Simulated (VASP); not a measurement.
ZnSn: single point with PBE

ZnSn:

```
Zn Sn
1.0
     3.55732    0.00000    0.00000
     0.00000    3.55732    0.00000
     0.00000    0.00000    3.55732
Zn Sn
1 1
Direct
  0.00000 0.00000 0.00000
  0.50000 0.50000 0.50000
```

```
Program                 : VASP 6.6.1
Task                    : single point
Functional              : PBE
Potentials or basis     : VASP PAW PBE potentials, release 64 (Zn, Sn_d)
Cutoff                  : 400 eV
k mesh                  : 9 × 9 × 9
Occupations             : fermi-dirac, width 0.1 eV
Spin                    : no spin polarisation
Dipole correction       : no
k mesh for the DOS      : 14 × 14 × 14
Occupations for the DOS : tetrahedron
Further INCAR settings  : ALGO = Normal; EDIFF = 1e-06
```

```yaml
Valence_electrons_inside_the_program's_atomic_spheres: Zn 10.66; Sn 12.15
```

Levels at points of the mesh, in eV from the Fermi level:
| k point | band 10 | band 11 | band 12 | band 13 | band 14 | band 15 | band 16 | band 17 |
| --- | --- | --- | --- | --- | --- | --- | --- | --- |
| (0.00, 0.00, 0.00) | -7.01 | -7.01 | 1.26 | 1.26 | 1.26 | 1.49 | 5.49 | 5.49 |
| (0.50, 0.00, 0.00) | -7.11 | -7.01 | -5.96 | 3.96 | 3.96 | 5.27 | 5.41 | 5.76 |
| (0.50, 0.50, 0.00) | -6.92 | -5.21 | -3.55 | -3.55 | -2.57 | 5.26 | 7.50 | 8.14 |
| (0.50, 0.50, 0.50) | -6.92 | -4.24 | -0.64 | -0.64 | -0.64 | -0.39 | 0.83 | 0.83 |

It took 60 s on 1 thread of Intel Xeon 8481C (shared host), peak memory 0.18 GiB.

Caveat: spin-orbit coupling is left out, which moves the levels of the heavy elements.
